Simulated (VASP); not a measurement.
# YNb6Sn6 (P6/mmm) in VASP: single point with LDA

Aim: the single point of YNb6Sn6 with LDA.

Program: VASP 6.6.1. These are calculated values, not measurements. Logs are shortened: lines on timing, memory, paths and dates and some standing lists are left out, and cuts for length are marked.

**1. The cell of the first run**

Symmetry: P6/mmm, No. 191, hexagonal system. Conventional cell: a = 5.687 Å, b = 5.687 Å, c = 9.449 Å, α = 90.00°, β = 90.00°, γ = 120.00°. Within 4.1 Å of Y (site symmetry 6/mmm) lie 8 Sn at 3.09 to 3.28 Å and 12 Nb at 3.69 Å. Within 3.7 Å of Nb (site symmetry 2mm) lie 4 Nb at 2.84 Å and 6 Sn at 2.87 to 2.94 Å and 2 Y at 3.69 Å. Within 3.9 Å of Sn (site symmetry 6mm) lie 6 Nb at 2.94 Å and 1 Y at 3.09 Å and 7 Sn at 3.28 to 3.67 Å. Within 3.8 Å of Sn (site symmetry -6m2) lie 6 Nb at 2.88 Å and 9 Sn at 3.28 to 3.67 Å. Within 3.8 Å of Sn (site symmetry -6m2) lie 6 Nb at 2.87 Å and 3 Sn at 3.28 Å and 3 Y at 3.28 Å.

**2. Single point, LDA**

The input, INCAR:

```
PREC = Accurate ; ENCUT = 520
EDIFF = 1E-6 ; ISMEAR = -1
SIGMA = 0.1 ; LREAL = F
LASPH = T ; NELM = 60
ALGO = Normal ; ISIF = 2
LWAVE = F ; LCHARG = F
NBANDS = 98
```

The input, KPOINTS:

```
regular mesh
0
Gamma
  7 7 4
```

The input, POSCAR:

```
YNb6Sn6
1.0
    5.6874904560      0.0000000000      0.0000000000
   -2.8437452280      4.9255112186      0.0000000000
    0.0000000000      0.0000000000      9.4494157731
Y Nb Sn
1 6 6
Direct
    0.0000000000      0.0000000000      0.5000000000
    0.5000000000      0.0000000000      0.2505527847
    0.5000000000      0.5000000000      0.2505527847
    0.0000000000      0.5000000000      0.2505527847
    0.0000000000      0.5000000000      0.7494472153
    0.5000000000      0.5000000000      0.7494472153
    0.5000000000      0.0000000000      0.7494472153
    0.0000000000      0.0000000000      0.1732979043
    0.0000000000      0.0000000000      0.8267020957
    0.6666666667      0.3333333333      0.0000000000
    0.3333333333      0.6666666667      0.0000000000
    0.6666666667      0.3333333333      0.5000000000
    0.3333333333      0.6666666667      0.5000000000
```

Potentials or basis: VASP PAW LDA potentials, release 64 (Y_sv, Nb_sv, Sn_d).

On the command line:

```sh
cat potpaw_LDA.64/Y_sv/POTCAR potpaw_LDA.64/Nb_sv/POTCAR potpaw_LDA.64/Sn_d/POTCAR > POTCAR
mpirun -np 1 vasp_std > vasp.out
```

OUTCAR:

```text
PREC = Accurate
   ENCUT = 520
   EDIFF = 1E-6
   ISMEAR = -1
   LREAL = F
   LASPH = T
   NELM = 60
   ISIF = 2

 ion  position               nearest neighbor table
   1  0.000  0.000  0.500-   8 3.09   9 3.09  12 3.28  13 3.28  13 3.28  12 3.28  12 3.28  13 3.28
                             5 3.69   6 3.69   4 3.69   5 3.69   3 3.69   4 3.69   3 3.69   6 3.69
   2  0.500  0.000  0.251-   3 2.84   4 2.84   3 2.84   4 2.84  12 2.87  13 2.87  10 2.88  11 2.88
                             8 2.94   8 2.94   1 3.69   1 3.69
   3  0.500  0.500  0.251-   2 2.84   2 2.84   4 2.84   4 2.84  12 2.87  13 2.87  10 2.88  11 2.88
                             8 2.94   8 2.94   1 3.69   1 3.69
   4  0.000  0.500  0.251-   2 2.84   2 2.84   3 2.84   3 2.84  12 2.87  13 2.87  10 2.88  11 2.88
                             8 2.94   8 2.94   1 3.69   1 3.69
   5  0.000  0.500  0.749-   7 2.84   7 2.84   6 2.84   6 2.84  12 2.87  13 2.87  10 2.88  11 2.88
                             9 2.94   9 2.94   1 3.69   1 3.69
   6  0.500  0.500  0.749-   7 2.84   7 2.84   5 2.84   5 2.84  12 2.87  13 2.87  10 2.88  11 2.88
                             9 2.94   9 2.94   1 3.69   1 3.69
   7  0.500  0.000  0.749-   5 2.84   6 2.84   6 2.84   5 2.84  12 2.87  13 2.87  10 2.88  11 2.88
                             9 2.94   9 2.94   1 3.69   1 3.69
   8  0.000  0.000  0.173-   3 2.94   4 2.94   4 2.94   3 2.94   2 2.94   2 2.94   1 3.09   9 3.28
                            11 3.67  10 3.67  11 3.67  10 3.67  11 3.67  10 3.67
   9  0.000  0.000  0.827-   5 2.94   6 2.94   5 2.94   6 2.94   7 2.94   7 2.94   1 3.09   8 3.28
                            11 3.67  10 3.67  11 3.67  10 3.67  11 3.67  10 3.67
  10  0.667  0.333  0.000-   2 2.88   7 2.88   5 2.88   4 2.88   6 2.88   3 2.88  11 3.28  11 3.28
                            11 3.28   8 3.67   9 3.67   8 3.67   9 3.67   8 3.67   9 3.67
  11  0.333  0.667  0.000-   2 2.88   7 2.88   5 2.88   4 2.88   6 2.88   3 2.88  10 3.28  10 3.28
                            10 3.28   8 3.67   9 3.67   9 3.67   8 3.67   9 3.67   8 3.67
  12  0.667  0.333  0.500-   2 2.87   7 2.87   5 2.87   4 2.87   6 2.87   3 2.87  13 3.28   1 3.28
                            13 3.28   1 3.28   1 3.28  13 3.28
  13  0.333  0.667  0.500-   2 2.87   7 2.87   5 2.87   4 2.87   6 2.87   3 2.87  12 3.28   1 3.28
                            12 3.28   1 3.28   1 3.28  12 3.28

  LATTYP: Found a hexagonal cell.
 ALAT       =     5.6874904560
 C/A-ratio  =     1.6614385283

  Lattice vectors:

 A1 = (   5.6874904560,   0.0000000000,   0.0000000000)
 A2 = (  -2.8437452280,   4.9255112186,   0.0000000000)
 A3 = (   0.0000000000,   0.0000000000,   9.4494157731)

Analysis of symmetry for initial positions (statically):
=====================================================================
 Subroutine PRICEL returns:
 Original cell was already a primitive cell.

 Routine SETGRP: Setting up the symmetry group for a
 hexagonal supercell.

 Subroutine GETGRP returns: Found 24 space group operations
 (whereof 24 operations were pure point group operations)
 out of a pool of 24 trial point group operations.

The static configuration has the point symmetry D_6h.

Analysis of symmetry for dynamics (positions and initial velocities):
=====================================================================
 Subroutine PRICEL returns:
 Original cell was already a primitive cell.

 Routine SETGRP: Setting up the symmetry group for a
 hexagonal supercell.

 Subroutine GETGRP returns: Found 24 space group operations
 (whereof 24 operations were pure point group operations)
 out of a pool of 24 trial point group operations.

The dynamic configuration has the point symmetry D_6h.

 Subroutine INISYM returns: Found 24 space group operations
 (whereof 24 operations are pure point group operations),
 and found     1 'primitive' translations

----------------------------------------------------------------------------------------

                                     Primitive cell

  volume of cell :     264.7140

  direct lattice vectors                    reciprocal lattice vectors
     5.687490456  0.000000000  0.000000000     0.175824471  0.101512306  0.000000000
    -2.843745228  4.925511219  0.000000000     0.000000000  0.203024611  0.000000000
     0.000000000  0.000000000  9.449415773     0.000000000  0.000000000  0.105826648

  length of vectors
     5.687490456  5.687490456  9.449415773     0.203024611  0.203024611  0.105826648

  position of ions in fractional coordinates (direct lattice)
     0.000000000  0.000000000  0.500000000
     0.500000000  0.000000000  0.250552785
     0.500000000  0.500000000  0.250552785
     1.000000000  0.500000000  0.250552785
     1.000000000  0.500000000  0.749447215
     0.500000000  0.500000000  0.749447215
     0.500000000  0.000000000  0.749447215
     0.000000000  0.000000000  0.173297904
     0.000000000  0.000000000  0.826702096
     0.666666667  0.333333333  0.000000000
     0.333333333  0.666666667  0.000000000
     0.666666667  0.333333333  0.500000000
     0.333333333  0.666666667  0.500000000

  ion indices of the primitive-cell ions
   primitive index   ion index
                 1           1
                 2           2
                 3           3
                 4           4
                 5           5
                 6           6
                 7           7
                 8           8
                 9           9
                10          10
                11          11
                12          12
                13          13

----------------------------------------------------------------------------------------

 KPOINTS: regular mesh

Automatic generation of k-mesh.
 Grid dimensions read from file:
 generate k-points for:    7    7    4

 Generating k-lattice:

  Cartesian coordinates                     Fractional coordinates (reciprocal lattice)
     0.025117782  0.014501758  0.000000000     0.142857143 -0.000000000  0.000000000
     0.000000000  0.029003516  0.000000000     0.000000000  0.142857143  0.000000000
     0.000000000  0.000000000  0.026456662     0.000000000  0.000000000  0.250000000

  Length of vectors
     0.029003516  0.029003516  0.026456662

  Shift w.r.t. Gamma in fractional coordinates (k-lattice)
     0.000000000  0.000000000  0.000000000

 Subroutine IBZKPT returns following result:
 ===========================================

 Found     24 irreducible k-points:

 Following reciprocal coordinates:
            Coordinates               Weight
  0.000000  0.000000  0.000000      1.000000
  0.142857  0.000000  0.000000      6.000000
  0.285714  0.000000  0.000000      6.000000
  0.428571  0.000000  0.000000      6.000000
  0.142857  0.142857  0.000000      6.000000
  0.285714  0.142857  0.000000     12.000000
[... 16 lines left out ...]
  0.428571  0.142857  0.500000      6.000000
  0.285714  0.285714  0.500000      6.000000
   k-points           NKPTS =     24   k-points in BZ     NKDIM =     24   number of bands    NBANDS=     98
   number of dos      NEDOS =    301   number of ions     NIONS =     13
   total plane-waves  NPLWV = 123480
   dimension x,y,z NGX =    42 NGY =   42 NGZ =   70
   dimension x,y,z NGXF=    84 NGYF=   84 NGZF=  140
   ions per type =               1   6   6
   NGX,Y,Z   is equivalent  to a cutoff of  12.28, 12.28, 12.32 a.u.
   NGXF,Y,Z  is equivalent  to a cutoff of  24.55, 24.55, 24.63 a.u.
 SYSTEM =  unknown system
   PREC   = accura    normal or accurate (medium, high low for compatibility)
   ISTART =      0    job   : 0-new  1-cont  2-samecut
   ICHARG =      2    charge: 1-file 2-atom 10-const
   ISPIN  =      1    spin polarized calculation?
   LNONCOLLINEAR =      F non collinear calculations
   LSORBIT =      F    spin-orbit coupling
   LASPH  =      T    aspherical Exc in radial PAW
   ENCUT  =  520.0 eV  38.22 Ry    6.18 a.u.  10.57 10.57 17.57*2*pi/ulx,y,z
   NELM   =     60;   NELMIN=  2; NELMDL= -5     # of ELM steps
   EDIFF  = 0.1E-05   stopping-criterion for ELM
   LREAL  =      F    real-space projection
   EDIFFG = 0.1E-04   stopping-criterion for IOM
   NSW    =      0    number of steps for IOM
   IBRION =     -1    ionic relax: 0-MD 1-quasi-New 2-CG
   NFREE  =      0    steps in history (QN), initial steepest desc. (CG)
   ISIF   =      2    stress and relaxation
   ISYM   =      2    0-nonsym 1-usesym 2-fastsym
   POTIM  = 0.5000    time-step for ionic-motion
   TEBEG  =    0.0;   TEEND  =   0.0 temperature during run
   PSTRESS=    0.0 pullay stress
   NELECT =     173.0000    total number of electrons
   NUPDOWN=      -1.0000    fix difference up-down
   EMIN   =  10.00;   EMAX   =-10.00  energy-range for DOS
   EFERMI =   0.00;   METHOD = LEGACY
   ISMEAR =    -1;   SIGMA  =   0.10  broadening in eV -4-tet -1-fermi 0-gaus
   EFERMI_NEDOS =   21; number of points for ismear=-14 and -15
   IALGO  =     38    algorithm
   IMIX   =      4    mixing-type and parameters
     AMIX     =   0.40;   BMIX     =  1.00
     AMIX_MAG =   1.60;   BMIX_MAG =  1.00
  volume/ion in A,a.u.               =      20.36       137.41
  Fermi-wavevector in a.u.,A,eV,Ry     =   1.420685  2.684706 27.461274  2.018347
  Thomas-Fermi vector in A             =   2.541574
   LORBIT       =      0    0 simple, 1 ext, 2 COOP (PROOUT), +10 PAW based schemes
   GGA     = CA    functional components
   LHFCALC =     F    Hartree Fock is set to
   AEXX    =    0.0000 exact exchange contribution
   IVDW    =     0    specifies the selected vdW correction
   LEPSILON=     F    determine dielectric tensor
   LRPA    =     F    only Hartree local field effects (RPA)
 non-spin polarized calculation
  energy-cutoff  :      520.00
  volume of cell :      264.71
 maximum number of plane-waves:      7179
   NGX = 21   NGY = 21   NGZ = 35

 number of electron     172.9999998 magnetization

 Free energy of the ion-electron system (eV)
  ---------------------------------------------------
  ext. energy  EPLUGINS =         0.00000000
  ---------------------------------------------------
  free energy    TOTEN  =      -106.33183444 eV

  energy without entropy =     -106.18335860  energy(sigma->0) =     -106.25759652

 E-fermi :  10.0810     XC(G=0): -11.9679

 val. band max:       10.0635359171   @ k =   0.4286   0.1429   0.0000
 cond. band min:      10.1175231255   @ k =   0.2857   0.1429   0.2500
 fundamental gap:      0.0539872084
 Fermi energy:        10.0809910335

 k-point     1 :       0.0000    0.0000    0.0000
  band No.  band energies     occupation
      1     -44.4071      2.00000
      2     -44.4067      2.00000
      3     -44.2350      2.00000
      4     -44.2350      2.00000
      5     -44.2350      2.00000
      6     -44.2350      2.00000
[... 90 lines left out ...]
     97      12.3330      0.00000
     98      12.4048      0.00000

 k-point     2 :       0.1429    0.0000    0.0000
  band No.  band energies     occupation
      1     -44.3997      2.00000
      2     -44.3993      2.00000
      3     -44.2427      2.00000
      4     -44.2427      2.00000
      5     -44.2350      2.00000
      6     -44.2350      2.00000
[... 2211 lines left out ...]
     97      12.2757      0.00000
     98      12.3577      0.00000

 k-point    24 :       0.2857    0.2857    0.5000
  band No.  band energies     occupation
      1     -44.3376      2.00000
      2     -44.3376      2.00000
      3     -44.3059      2.00000
      4     -44.3058      2.00000
      5     -44.2352      2.00000
      6     -44.2352      2.00000
[... 90 lines left out ...]
     97      12.0969      0.00000
     98      12.2421      0.00000

------------------------ aborting loop because EDIFF is reached ----------------------------------------

  FORCE on cell =-STRESS in cart. coord.  units (eV):
  Direction    XX          YY          ZZ          XY          YZ          ZX
  --------------------------------------------------------------------------------------
  -------------------------------------------------------------------------------------
  Total        0.1342780      0.1342780      0.2093888      0.0000000     -0.0000000     -0.0000000
  in kB        0.8127155      0.8127155      1.2673225      0.0000000     -0.0000000     -0.0000000
  external PRESSURE =       0.9642512 kB  Pullay stress =       0.0000000 kB

 VOLUME and BASIS-vectors are now :
 -----------------------------------------------------------------------------
  energy-cutoff  :      520.00
  volume of cell :      264.71
      direct lattice vectors                 reciprocal lattice vectors
     5.687490456  0.000000000  0.000000000     0.175824471  0.101512306  0.000000000
    -2.843745228  4.925511219  0.000000000     0.000000000  0.203024611  0.000000000
     0.000000000  0.000000000  9.449415773     0.000000000  0.000000000  0.105826648

 POSITION                                       TOTAL-FORCE (eV/Angst)
 -----------------------------------------------------------------------------------
      0.00000      0.00000      4.72471        -0.000000     -0.000000      0.000000
      2.84375      0.00000      2.36758         0.000000      0.000000      0.000691
      1.42187      2.46276      2.36758        -0.000000      0.000000      0.000691
     -1.42187      2.46276      2.36758        -0.000000      0.000000      0.000691
     -1.42187      2.46276      7.08184        -0.000000     -0.000000     -0.000691
      1.42187      2.46276      7.08184         0.000000     -0.000000     -0.000691
      2.84375      0.00000      7.08184         0.000000     -0.000000     -0.000691
      0.00000      0.00000      1.63756        -0.000000     -0.000000     -0.008037
      0.00000      0.00000      7.81185        -0.000000      0.000000      0.008037
      2.84375      1.64184      0.00000        -0.000000     -0.000000      0.000000
     -0.00000      3.28367      0.00000         0.000000      0.000000      0.000000
      2.84375      1.64184      4.72471        -0.000000     -0.000000     -0.000000
     -0.00000      3.28367      4.72471         0.000000     -0.000000      0.000000
 -----------------------------------------------------------------------------------
    total drift:                               -0.000000      0.000000      0.000000

  FREE ENERGIE OF THE ION-ELECTRON SYSTEM (eV)
  ---------------------------------------------------
  free  energy   TOTEN  =      -106.3318344441 eV

  energy  without entropy=     -106.1833585974  energy(sigma->0) =     -106.25759652
```

Wall time 23 min (1 thread of Intel Xeon (Emerald Rapids), shared host); peak memory 0.59 GiB.

What came out:

```yaml
Free_energy: -106.3318 eV
Pressure: 0.1 GPa
Largest_force: 0.008 eV/Å
Band_gap_on_the_k_mesh: zero (an odd number of electrons rules out a gap without spin polarisation)
```

Forces in eV/Å, atoms in the order of the input:
```
Y    0.000  0.000  0.000
Nb   0.000  0.000  0.001
Nb   0.000  0.000  0.001
Nb   0.000  0.000  0.001
Nb   0.000  0.000 -0.001
Nb   0.000  0.000 -0.001
Nb   0.000  0.000 -0.001
Sn   0.000  0.000 -0.008
Sn   0.000  0.000  0.008
Sn   0.000  0.000  0.000
Sn   0.000  0.000  0.000
Sn   0.000  0.000  0.000
Sn   0.000  0.000  0.000
```

Caveat: spin-orbit coupling is left out, which moves the levels of the heavy elements.

The gap in the log of VASP goes by the Fermi energy; the results here count the filled bands.